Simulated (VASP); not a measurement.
# Y (Fm-3m) in VASP: notebook, part 2 of 2

VASP 6.6.1. The steps go on from the part before.

**5. Single point, PBE (volume scaled by 1.025)**

Contents of INCAR:

```
ALGO = Normal ; EDIFF = 1E-6
ENCUT = 520 ; GGA = PE
ISIF = 2 ; ISMEAR = -1
LASPH = True ; LCHARG = False
LREAL = False ; LWAVE = False
NBANDS = 12 ; NELM = 100
PREC = Accurate ; SIGMA = 0.03
```

Contents of KPOINTS:

```
k-points
0
Gamma
  12 12 12
```

Contents of POSCAR:

```
Y
1.0
    0.0000000000      2.5528486571      2.5528486571
    2.5528486571      0.0000000000      2.5528486571
    2.5528486571      2.5528486571      0.0000000000
Y
1
Direct
    0.0000000000      0.0000000000      0.0000000000
```

Potentials or basis: VASP PAW PBE potentials, release 64 (Y_sv).

The run is started by

```
$ cat potpaw_PBE.64/Y_sv/POTCAR > POTCAR
$ mpirun -np 1 vasp_std > vasp.out
```

OUTCAR:

```text
EDIFF = 1E-6
   ENCUT = 520
   GGA = PE
   ISIF = 2
   ISMEAR = -1
   LASPH = True
   LREAL = False
   NELM = 100
   PREC = Accurate

 ion  position               nearest neighbor table
   1  0.000  0.000  0.000-

  LATTYP: Found a face centered cubic cell.
 ALAT       =     5.1056973142

  Lattice vectors:

 A1 = (   0.0000000000,   2.5528486571,   2.5528486571)
 A2 = (   2.5528486571,   0.0000000000,   2.5528486571)
 A3 = (   2.5528486571,   2.5528486571,   0.0000000000)

Analysis of symmetry for initial positions (statically):
=====================================================================
 Subroutine PRICEL returns:
 Original cell was already a primitive cell.

 Routine SETGRP: Setting up the symmetry group for a
 face centered cubic supercell.

 Subroutine GETGRP returns: Found 48 space group operations
 (whereof 48 operations were pure point group operations)
 out of a pool of 48 trial point group operations.

The static configuration has the point symmetry O_h .

Analysis of symmetry for dynamics (positions and initial velocities):
=====================================================================
 Subroutine PRICEL returns:
 Original cell was already a primitive cell.

 Routine SETGRP: Setting up the symmetry group for a
 face centered cubic supercell.

 Subroutine GETGRP returns: Found 48 space group operations
 (whereof 48 operations were pure point group operations)
 out of a pool of 48 trial point group operations.

The dynamic configuration has the point symmetry O_h .

 Subroutine INISYM returns: Found 48 space group operations
 (whereof 48 operations are pure point group operations),
 and found     1 'primitive' translations

----------------------------------------------------------------------------------------

                                     Primitive cell

  volume of cell :      33.2740

  direct lattice vectors                    reciprocal lattice vectors
     0.000000000  2.552848657  2.552848657    -0.195859633  0.195859633  0.195859633
     2.552848657  0.000000000  2.552848657     0.195859633 -0.195859633  0.195859633
     2.552848657  2.552848657  0.000000000     0.195859633  0.195859633 -0.195859633
[... 106 lines left out ...]
   LORBIT       =      0    0 simple, 1 ext, 2 COOP (PROOUT), +10 PAW based schemes
   GGA     = PE    functional components
   LHFCALC =     F    Hartree Fock is set to
   AEXX    =    0.0000 exact exchange contribution
   IVDW    =     0    specifies the selected vdW correction
   LEPSILON=     F    determine dielectric tensor
   LRPA    =     F    only Hartree local field effects (RPA)
 non-spin polarized calculation
  energy-cutoff  :      520.00
  volume of cell :       33.27
 maximum number of plane-waves:       934
   NGX = 13   NGY = 13   NGZ = 13

 number of electron      11.0000001 magnetization

 Free energy of the ion-electron system (eV)
  ---------------------------------------------------
  ext. energy  EPLUGINS =         0.00000000
  ---------------------------------------------------
  free energy    TOTEN  =        -6.40529787 eV

  energy without entropy =       -6.40006894  energy(sigma->0) =       -6.40268341

 E-fermi :   2.9886     XC(G=0):  -9.3740

 val. band max:        2.9619679883   @ k =  -0.2500   0.4167   0.1667
 cond. band min:       2.9981018361   @ k =  -0.3333   0.2500   0.0000
 fundamental gap:      0.0361338478
 Fermi energy:         2.9886324673

 k-point     1 :       0.0000    0.0000    0.0000
  band No.  band energies     occupation
      1     -39.7429      2.00000
      2     -19.4560      2.00000
      3     -19.4560      2.00000
      4     -19.4560      2.00000
      5      -1.7311      2.00000
      6       4.7553      0.00000
      7       4.7553      0.00000
      8       4.7553      0.00000
      9       6.7068      0.00000
     10       6.7068      0.00000
     11      11.8965      0.00000
     12      15.0965      0.00000
[... 331 lines left out ...]
 k-point    24 :      -0.4167    0.1667    0.0000
  band No.  band energies     occupation
      1     -39.6781      2.00000
      2     -19.9322      2.00000
      3     -19.6216      2.00000
      4     -19.5446      2.00000
      5       1.5998      2.00000
      6       3.0839      0.08011
      7       4.0675      0.00000
      8       5.0897      0.00000
      9       7.7346      0.00000
     10       8.6800      0.00000
     11      10.2045      0.00000
     12      13.0559      0.00000

 [... further k-points ...]
[... 5 lines left out ...]
  --------------------------------------------------------------------------------------
  -------------------------------------------------------------------------------------
  Total       -0.2272787     -0.2272787     -0.2272787      0.0000000      0.0000000     -0.0000000
  in kB      -10.9436988    -10.9436988    -10.9436988      0.0000000      0.0000000     -0.0000000
  external PRESSURE =     -10.9436988 kB  Pullay stress =       0.0000000 kB

 VOLUME and BASIS-vectors are now :
 -----------------------------------------------------------------------------
  energy-cutoff  :      520.00
  volume of cell :       33.27
      direct lattice vectors                 reciprocal lattice vectors
     0.000000000  2.552848657  2.552848657    -0.195859633  0.195859633  0.195859633
     2.552848657  0.000000000  2.552848657     0.195859633 -0.195859633  0.195859633
     2.552848657  2.552848657  0.000000000     0.195859633  0.195859633 -0.195859633

 POSITION                                       TOTAL-FORCE (eV/Angst)
 -----------------------------------------------------------------------------------
      0.00000      0.00000      0.00000         0.000000      0.000000      0.000000
 -----------------------------------------------------------------------------------
    total drift:                               -0.000000     -0.000000     -0.000000

  FREE ENERGIE OF THE ION-ELECTRON SYSTEM (eV)
  ---------------------------------------------------
  free  energy   TOTEN  =        -6.4052978745 eV

  energy  without entropy=       -6.4000689372  energy(sigma->0) =       -6.40268341
```

OSZICAR:

```text
N       E                     dE             d eps       ncg     rms          rms(c)
DAV:   1     0.239593231654E+02    0.23959E+02   -0.56059E+03  1728   0.835E+02
DAV:   2    -0.529300176285E+01   -0.29252E+02   -0.28397E+02  2124   0.159E+02
DAV:   3    -0.656296393727E+01   -0.12700E+01   -0.12504E+01  2360   0.219E+01
DAV:   4    -0.659963296781E+01   -0.36669E-01   -0.36644E-01  2004   0.356E+00
DAV:   5    -0.660035916910E+01   -0.72620E-03   -0.72618E-03  2288   0.406E-01    0.220E+01
DAV:   6    -0.643684987670E+01    0.16351E+00   -0.19640E-01  1820   0.294E+00    0.134E+01
DAV:   7    -0.640855513598E+01    0.28295E-01   -0.27914E-01  2024   0.351E+00    0.120E+00
DAV:   8    -0.640549103640E+01    0.30641E-02   -0.35543E-02  2020   0.143E+00    0.339E-01
DAV:   9    -0.640538445136E+01    0.10659E-03   -0.60812E-04  2100   0.201E-01    0.161E-01
DAV:  10    -0.640529875129E+01    0.85700E-04   -0.30282E-04  1940   0.140E-01    0.488E-02
DAV:  11    -0.640529807938E+01    0.67191E-06   -0.28717E-05  1912   0.426E-02    0.142E-02
DAV:  12    -0.640529787454E+01    0.20485E-06   -0.11110E-06  1864   0.857E-03
   1 F= -.64052979E+01 E0= -.64026834E+01  d E =-.522894E-02
```

stdout:

```text
POSCAR found type information on POSCAR Y
 POSCAR found :  1 types and       1 ions
 scaLAPACK will be used
 LDA part: xc-table for (Slater+PW92), standard interpolation
 POSCAR, INCAR and KPOINTS ok, starting setup
 FFT: planning ... GRIDC
 FFT: planning ... GRID_SOFT
 FFT: planning ... GRID
 WAVECAR not read
 entering main loop
```

Run time: 22 s. Hardware: 1 thread of Intel Xeon Platinum 8259CL at 2.50GHz (Skylake/Cascade Lake), shared host; peak memory 0.18 GiB.

What came out:

| Quantity | Value |
| --- | --- |
| Free energy | -6.4053 eV |
| Pressure | -1.1 GPa |

Levels at points of the mesh, in eV from the Fermi level:
```csv
k point,band 1,band 2,band 3,band 4,band 5,band 6,band 7,band 8,band 9,band 10
"(0.00, 0.00, 0.00)",-42.73,-22.44,-22.44,-22.44,-4.72,1.77,1.77,1.77,3.72,3.72
"(0.50, 0.00, 0.00)",-42.67,-22.97,-22.51,-22.51,-1.95,0.56,1.61,1.61,5.12,5.12
"(0.50, 0.50, 0.00)",-42.65,-22.94,-22.63,-22.63,-1.69,-0.83,1.99,5.14,5.52,5.52
```

**6. Single point, PBE (volume scaled by 1.05)**

Contents of INCAR:

```
PREC = Accurate ; ENCUT = 520
EDIFF = 1E-7 ; ISMEAR = -1
SIGMA = 0.03 ; LREAL = False
LASPH = True ; NELM = 80
ALGO = Normal ; ISIF = 2
LWAVE = False ; LCHARG = False
GGA = PE ; NBANDS = 12
```

Contents of KPOINTS:

```
regular mesh
0
Gamma
  12 12 12
```

Contents of POSCAR:

```
Y
1.0
    0.0000000000      2.5734370354      2.5734370354
    2.5734370354      0.0000000000      2.5734370354
    2.5734370354      2.5734370354      0.0000000000
Y
1
Direct
    0.0000000000      0.0000000000      0.0000000000
```

Potentials or basis: VASP PAW PBE potentials, release 64 (Y_sv).

The run is started by

```
$ cat potpaw_PBE.64/Y_sv/POTCAR > POTCAR
$ mpirun -np 1 vasp_std > vasp.out
```

Run time: 25 s. Hardware: 1 thread of Intel Xeon Platinum 8259CL at 2.50GHz (Skylake/Cascade Lake), shared host; peak memory 0.19 GiB.

It converged, with:

```
Free energy : -6.3978 eV
Pressure    : -1.9 GPa
```

Levels at points of the mesh, in eV from the Fermi level:
```csv
k point,band 3,band 4,band 5,band 6,band 7,band 8
"(0.00, 0.00, 0.00)",-22.53,-22.53,-4.68,1.74,1.74,1.74
"(0.50, 0.00, 0.00)",-22.59,-22.59,-1.92,0.49,1.58,1.58
"(0.50, 0.50, 0.00)",-22.70,-22.70,-1.64,-0.79,1.89,5.00
```

**7. Overview**

```tsv
cell	gap on the mesh (eV)	pressure (GPa)
a = 3.520 Å, angles 60.0°, 1 atom	none	2.0
a = 3.581 Å, angles 60.0°, 1 atom	none	-0.2
a = 3.551 Å, angles 60.0°, 1 atom	none	0.9
a = 3.610 Å, angles 60.0°, 1 atom	none	-1.1
a = 3.639 Å, angles 60.0°, 1 atom	none	-1.9
```

Alike in all rows: task single point; level PBE; potentials or basis VASP PAW PBE potentials, release 64 (Y_sv); no spin polarisation; k mesh 12 × 12 × 12; cutoff (eV) 520; smearing fermi-dirac 0.03 eV.

Absolute energies hang on the potentials; compare differences alone.
